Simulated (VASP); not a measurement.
# Eu (Fm-3m) in VASP: single point with PBE

Aim: the single point of Eu with PBE.

All numbers are computed with VASP 6.6.1; they aren't measurements. Logs are shortened: lines on timing, memory, paths and dates and some standing lists are left out, and cuts for length are marked.

### Step 1. The cell of the first run

The structure is cubic, space group Fm-3m (No. 225). The conventional cell has a = 5.495 Å, b = 5.495 Å, c = 5.495 Å, α = 90.00°, β = 90.00°, γ = 90.00°. Eu (site symmetry m-3m) has 12 Eu at 3.89 Å within 5.1 Å.

This isn't the form of Eu at room conditions, which is bcc.

### Step 2. Single point, PBE, collinear spin, ferromagnetic start

POSCAR

```
Eu
1.0
    0.0000000000      2.7474833960      2.7474833960
    2.7474833960      0.0000000000      2.7474833960
    2.7474833960      2.7474833960      0.0000000000
Eu
1
Direct
    0.0000000000      0.0000000000      0.0000000000
```

INCAR.step1

```
SYSTEM = Eu
  ALGO = Normal
  EDIFF = 1E-6
  ENCUT = 520
  GGA = PE
  ISIF = 2
  ISMEAR = -1
  ISPIN = 2
  LASPH = .True.
  LCHARG = .True.
  LMAXMIX = 6
  LREAL = .False.
  LWAVE = .False.
  MAGMOM = 7
  NBANDS = 18
  NELM = 150
  PREC = Accurate
  SIGMA = 0.08
```

KPOINTS.step1

```
k-points
0
Gamma
  12 12 12
  0 0 0
```

INCAR.step2

```
SYSTEM = Eu
  ALGO = Normal
  EDIFF = 1E-6
  ENCUT = 520
  GGA = PE
  ICHARG = 11
  ISIF = 2
  ISMEAR = -5
  ISPIN = 2
  LASPH = .True.
  LCHARG = .False.
  LMAXMIX = 6
  LORBIT = 10
  LREAL = .False.
  LWAVE = .False.
  MAGMOM = 7
  NBANDS = 18
  NEDOS = 2001
  NELM = 150
  PREC = Accurate
  SIGMA = 0.08
```

KPOINTS.step2

```
k-points
0
Gamma
  18 18 18
  0 0 0
```

Potentials or basis: VASP PAW PBE potentials, release 64 (Eu).

Started as:

```
$ cat potpaw_PBE.64/Eu/POTCAR > POTCAR
$ cp INCAR.step1 INCAR
$ cp KPOINTS.step1 KPOINTS
$ mpirun -np 1 vasp_std > vasp.out
$ cp INCAR.step2 INCAR
$ cp KPOINTS.step2 KPOINTS
$ mpirun -np 1 vasp_std > vasp.out
```

OUTCAR:

```text
SYSTEM = Eu
   EDIFF = 1E-6
   ENCUT = 520
   GGA = PE
   ICHARG = 11
   ISIF = 2
   ISMEAR = -5
   ISPIN = 2
   LASPH = .True.
   LORBIT = 10
   LREAL = .False.
   NELM = 150
   PREC = Accurate

 ion  position               nearest neighbor table
   1  0.000  0.000  0.000-

  LATTYP: Found a face centered cubic cell.
 ALAT       =     5.4949667920

  Lattice vectors:

 A1 = (   0.0000000000,   2.7474833960,   2.7474833960)
 A2 = (   2.7474833960,   0.0000000000,   2.7474833960)
 A3 = (   2.7474833960,   2.7474833960,   0.0000000000)

Analysis of symmetry for initial positions (statically):
=====================================================================
 Subroutine PRICEL returns:
 Original cell was already a primitive cell.

 Routine SETGRP: Setting up the symmetry group for a
 face centered cubic supercell.

 Subroutine GETGRP returns: Found 48 space group operations
 (whereof 48 operations were pure point group operations)
 out of a pool of 48 trial point group operations.

The static configuration has the point symmetry O_h .

Analysis of symmetry for dynamics (positions and initial velocities):
=====================================================================
 Subroutine PRICEL returns:
 Original cell was already a primitive cell.

 Routine SETGRP: Setting up the symmetry group for a
 face centered cubic supercell.

 Subroutine GETGRP returns: Found 48 space group operations
 (whereof 48 operations were pure point group operations)
 out of a pool of 48 trial point group operations.

The dynamic configuration has the point symmetry O_h .

Analysis of structural, dynamic, and magnetic symmetry:
=====================================================================
 Subroutine PRICEL returns:
 Original cell was already a primitive cell.

 Routine SETGRP: Setting up the symmetry group for a
 face centered cubic supercell.

 Subroutine GETGRP returns: Found 48 space group operations
 (whereof 48 operations were pure point group operations)
 out of a pool of 48 trial point group operations.

The overall configuration has the point symmetry O_h .

 Subroutine INISYM returns: Found 48 space group operations
 (whereof 48 operations are pure point group operations),
 and found     1 'primitive' translations

----------------------------------------------------------------------------------------

                                     Primitive cell

  volume of cell :      41.4797

  direct lattice vectors                    reciprocal lattice vectors
     0.000000000  2.747483396  2.747483396    -0.181984721  0.181984721  0.181984721
     2.747483396  0.000000000  2.747483396     0.181984721 -0.181984721  0.181984721
     2.747483396  2.747483396  0.000000000     0.181984721  0.181984721 -0.181984721

  length of vectors
     3.885528281  3.885528281  3.885528281     0.315206783  0.315206783  0.315206783

  position of ions in fractional coordinates (direct lattice)
     0.000000000  0.000000000  0.000000000

  ion indices of the primitive-cell ions
   primitive index   ion index
                 1           1

----------------------------------------------------------------------------------------

 KPOINTS: k-points

Automatic generation of k-mesh.
 Grid dimensions read from file:
 generate k-points for:   18   18   18

 Generating k-lattice:

  Cartesian coordinates                     Fractional coordinates (reciprocal lattice)
    -0.010110262  0.010110262  0.010110262     0.055555556  0.000000000  0.000000000
     0.010110262 -0.010110262  0.010110262     0.000000000  0.055555556  0.000000000
     0.010110262  0.010110262 -0.010110262     0.000000000  0.000000000  0.055555556

  Length of vectors
     0.017511488  0.017511488  0.017511488

  Shift w.r.t. Gamma in fractional coordinates (k-lattice)
     0.000000000  0.000000000  0.000000000

 TETIRR: Found    806 inequivalent tetrahedra from    34992

 Subroutine IBZKPT returns following result:
 ===========================================

 Found    195 irreducible k-points:

 Following reciprocal coordinates:
            Coordinates               Weight
  0.000000  0.000000  0.000000      1.000000
  0.055556  0.000000  0.000000      8.000000
  0.111111  0.000000  0.000000      8.000000
  0.166667  0.000000  0.000000      8.000000
  0.222222  0.000000  0.000000      8.000000
  0.277778  0.000000  0.000000      8.000000
[... 16 lines left out ...]
 -0.277778  0.055556  0.000000     24.000000
 -0.222222  0.055556  0.000000     24.000000
 [... further k-points ...]
   k-points           NKPTS =    195   k-points in BZ     NKDIM =    195   number of bands    NBANDS=     18
   number of dos      NEDOS =   2001   number of ions     NIONS =      1
   total plane-waves  NPLWV =  27000
   dimension x,y,z NGX =    30 NGY =   30 NGZ =   30
   dimension x,y,z NGXF=    60 NGYF=   60 NGZF=   60
   ions per type =               1
   NGX,Y,Z   is equivalent  to a cutoff of  12.84, 12.84, 12.84 a.u.
   NGXF,Y,Z  is equivalent  to a cutoff of  25.67, 25.67, 25.67 a.u.
 SYSTEM =  Eu
   PREC   = accura    normal or accurate (medium, high low for compatibility)
   ISTART =      0    job   : 0-new  1-cont  2-samecut
   ICHARG =     11    charge: 1-file 2-atom 10-const
   ISPIN  =      2    spin polarized calculation?
   LNONCOLLINEAR =      F non collinear calculations
   LSORBIT =      F    spin-orbit coupling
   LASPH  =      T    aspherical Exc in radial PAW
   ENCUT  =  520.0 eV  38.22 Ry    6.18 a.u.   7.22  7.22  7.22*2*pi/ulx,y,z
   NELM   =    150;   NELMIN=  2; NELMDL=  0     # of ELM steps
   EDIFF  = 0.1E-05   stopping-criterion for ELM
   LREAL  =      F    real-space projection
   EDIFFG = 0.1E-04   stopping-criterion for IOM
   NSW    =      0    number of steps for IOM
   IBRION =     -1    ionic relax: 0-MD 1-quasi-New 2-CG
   NFREE  =      0    steps in history (QN), initial steepest desc. (CG)
   ISIF   =      2    stress and relaxation
   ISYM   =      2    0-nonsym 1-usesym 2-fastsym
   POTIM  = 0.5000    time-step for ionic-motion
   TEBEG  =    0.0;   TEEND  =   0.0 temperature during run
   PSTRESS=    0.0 pullay stress
   NELECT =      17.0000    total number of electrons
   NUPDOWN=      -1.0000    fix difference up-down
   EMIN   =  10.00;   EMAX   =-10.00  energy-range for DOS
   EFERMI =   0.00;   METHOD = LEGACY
   ISMEAR =    -5;   SIGMA  =   0.08  broadening in eV -4-tet -1-fermi 0-gaus
   EFERMI_NEDOS =   21; number of points for ismear=-14 and -15
   IALGO  =     38    algorithm
   IMIX   =      4    mixing-type and parameters
     AMIX     =   0.40;   BMIX     =  1.00
     AMIX_MAG =   1.60;   BMIX_MAG =  1.00
  volume/ion in A,a.u.               =      41.48       279.92
  Fermi-wavevector in a.u.,A,eV,Ry     =   1.216035  2.297973 20.119493  1.478741
  Thomas-Fermi vector in A             =   2.351402
   LORBIT       =     10    0 simple, 1 ext, 2 COOP (PROOUT), +10 PAW based schemes
   GGA     = PE    functional components
   LHFCALC =     F    Hartree Fock is set to
   AEXX    =    0.0000 exact exchange contribution
   IVDW    =     0    specifies the selected vdW correction
   LEPSILON=     F    determine dielectric tensor
   LRPA    =     F    only Hartree local field effects (RPA)
 spin polarized calculation
 Fermi weights with tetrahedron method with Bloechl corrections
  energy-cutoff  :      520.00
  volume of cell :       41.48
 maximum number of plane-waves:      1139
 NGX is ok and might be reduce to    30

 number of electron      16.9999995 magnetization       7.4881477

 Free energy of the ion-electron system (eV)
  ---------------------------------------------------
  ext. energy  EPLUGINS =         0.00000000
  ---------------------------------------------------
  free energy    TOTEN  =       -11.46283048 eV

  energy without entropy =      -11.46283048  energy(sigma->0) =      -11.46283048

 E-fermi :   2.0807     XC(G=0):  -8.8707

 val. band max:        2.0785034002   @ k =  -0.3889   0.2222   0.0556
 cond. band min:       2.0787955209   @ k =  -0.3889   0.4444   0.1667
 fundamental gap:      0.0002921207
 Fermi energy:         2.0806550145

 spin component 1

 k-point     1 :       0.0000    0.0000    0.0000
  band No.  band energies     occupation
      1     -39.5078      1.00000
      2     -18.0499      1.00000
      3     -18.0499      1.00000
      4     -18.0499      1.00000
      5      -2.3305      1.00000
      6       1.4920      1.00000
[... 10 lines left out ...]
     17       5.8452      0.00000
     18      10.3838      0.00000

 k-point     2 :       0.0556    0.0000    0.0000
  band No.  band energies     occupation
      1     -39.5068      1.00000
      2     -18.0647      1.00000
      3     -18.0518      1.00000
      4     -18.0518      1.00000
      5      -2.2613      1.00000
      6       1.4914      1.00000
[... 10 lines left out ...]
     17       5.8065      0.00000
     18      10.5394      0.00000

 k-point     3 :       0.1111    0.0000    0.0000
  band No.  band energies     occupation
      1     -39.5038      1.00000
      2     -18.1070      1.00000
      3     -18.0572      1.00000
      4     -18.0572      1.00000
      5      -2.0589      1.00000
      6       1.4903      1.00000
[... 10 lines left out ...]
     17       5.7183      0.00000
     18      10.9480      0.00000

 k-point     4 :       0.1667    0.0000    0.0000
  band No.  band energies     occupation
      1     -39.4993      1.00000
      2     -18.1708      1.00000
      3     -18.0656      1.00000
      4     -18.0656      1.00000
      5      -1.7385      1.00000
      6       1.4901      1.00000
[... 375 lines left out ...]
      4     -18.0964      1.00000
      5      -0.2300      1.00000
      6       1.5258      1.00000
[... 10 lines left out ...]
     17       6.8369      0.00000
     18       9.6190      0.00000

 k-point    23 :      -0.2778    0.0556    0.0000
  band No.  band energies     occupation
      1     -39.4852      1.00000
      2     -18.3535      1.00000
      3     -18.1059      1.00000
      4     -18.0856      1.00000
      5      -0.6581      1.00000
      6       1.5122      1.00000
[... 10 lines left out ...]
     17       6.4455      0.00000
     18      10.0395      0.00000

 k-point    24 :      -0.2222    0.0556    0.0000
  band No.  band energies     occupation
      1     -39.4910      1.00000
      2     -18.2763      1.00000
      3     -18.0947      1.00000
      4     -18.0745      1.00000
      5      -1.1213      1.00000
      6       1.4967      1.00000
[... 10 lines left out ...]
     17       6.1112      0.00000
     18      10.5207      0.00000

 [... further k-points ...]

 spin component 2

 k-point     1 :       0.0000    0.0000    0.0000
  band No.  band energies     occupation
      1     -36.3571      1.00000
      2     -15.6806      1.00000
      3     -15.6806      1.00000
      4     -15.6806      1.00000
      5      -1.3530      1.00000
      6       5.0531      0.00000
[... 10 lines left out ...]
     17       7.0623      0.00000
     18      12.0494      0.00000

 k-point     2 :       0.0556    0.0000    0.0000
  band No.  band energies     occupation
      1     -36.3557      1.00000
      2     -15.6990      1.00000
      3     -15.6828      1.00000
      4     -15.6828      1.00000
      5      -1.2806      1.00000
      6       4.9185      0.00000
[... 10 lines left out ...]
     17       7.0569      0.00000
     18      12.1852      0.00000

 k-point     3 :       0.1111    0.0000    0.0000
  band No.  band energies     occupation
      1     -36.3520      1.00000
      2     -15.7518      1.00000
      3     -15.6894      1.00000
      4     -15.6894      1.00000
      5      -1.0691      1.00000
      6       4.6274      0.00000
[... 10 lines left out ...]
     17       7.0614      0.00000
     18      12.5211      0.00000

 k-point     4 :       0.1667    0.0000    0.0000
  band No.  band energies     occupation
      1     -36.3461      1.00000
      2     -15.8313      1.00000
      3     -15.6994      1.00000
      4     -15.6994      1.00000
      5      -0.7357      1.00000
      6       4.3029      0.00000
[... 375 lines left out ...]
      4     -15.7362      1.00000
      5       0.8190      1.00000
      6       3.5876      0.00000
[... 10 lines left out ...]
     17       8.2340      0.00000
     18      10.9017      0.00000

 k-point    23 :      -0.2778    0.0556    0.0000
  band No.  band energies     occupation
      1     -36.3280      1.00000
      2     -16.0565      1.00000
      3     -15.7485      1.00000
      4     -15.7232      1.00000
      5       0.3791      1.00000
      6       3.6949      0.00000
[... 10 lines left out ...]
     17       7.8732      0.00000
     18      11.2619      0.00000

 k-point    24 :      -0.2222    0.0556    0.0000
  band No.  band energies     occupation
      1     -36.3355      1.00000
      2     -15.9616      1.00000
      3     -15.7351      1.00000
      4     -15.7099      1.00000
      5      -0.0973      1.00000
      6       3.8925      0.00000
[... 10 lines left out ...]
     17       7.5605      0.00000
     18      11.6867      0.00000

 [... further k-points ...]

------------------------ aborting loop because EDIFF is reached ----------------------------------------

  FORCE on cell =-STRESS in cart. coord.  units (eV):
  Direction    XX          YY          ZZ          XY          YZ          ZX
  --------------------------------------------------------------------------------------
  -------------------------------------------------------------------------------------
  Total        0.2468007      0.2468007      0.2468007      0.0000000      0.0000000      0.0000000
  in kB        9.5328275      9.5328275      9.5328275      0.0000000      0.0000000      0.0000000
  external PRESSURE =       9.5328275 kB  Pullay stress =       0.0000000 kB

 VOLUME and BASIS-vectors are now :
 -----------------------------------------------------------------------------
  energy-cutoff  :      520.00
  volume of cell :       41.48
      direct lattice vectors                 reciprocal lattice vectors
     0.000000000  2.747483396  2.747483396    -0.181984721  0.181984721  0.181984721
     2.747483396  0.000000000  2.747483396     0.181984721 -0.181984721  0.181984721
     2.747483396  2.747483396  0.000000000     0.181984721  0.181984721 -0.181984721

 POSITION                                       TOTAL-FORCE (eV/Angst)
 -----------------------------------------------------------------------------------
      0.00000      0.00000      0.00000         0.000000      0.000000      0.000000
 -----------------------------------------------------------------------------------
    total drift:                                0.000000     -0.000000      0.000000

  FREE ENERGIE OF THE ION-ELECTRON SYSTEM (eV)
  ---------------------------------------------------
  free  energy   TOTEN  =       -11.4628304790 eV

  energy  without entropy=      -11.4628304790  energy(sigma->0) =      -11.46283048

 total charge

# of ion       s       p       d       f       tot
--------------------------------------------------
    1        2.085   5.704   0.316   6.643  14.749

 magnetization (x)

# of ion       s       p       d       f       tot
--------------------------------------------------
    1       -0.000  -0.089   0.182   6.641   6.734
```

It took 5.4 min on 1 thread of Intel Xeon Platinum 8559C (Emerald Rapids), shared host; peak memory 0.37 GiB.

Results:

| Item | Value |
| --- | --- |
| Net moment | 7.49 μB per cell |
| Site moments | Eu +6.73 μB |
| Valence electrons inside the program's atomic spheres | Eu 14.75 |

Caveat: spin-orbit coupling is left out, which moves the levels of the heavy elements; semilocal functionals describe open f shells poorly, which spoils levels, moments and volumes.
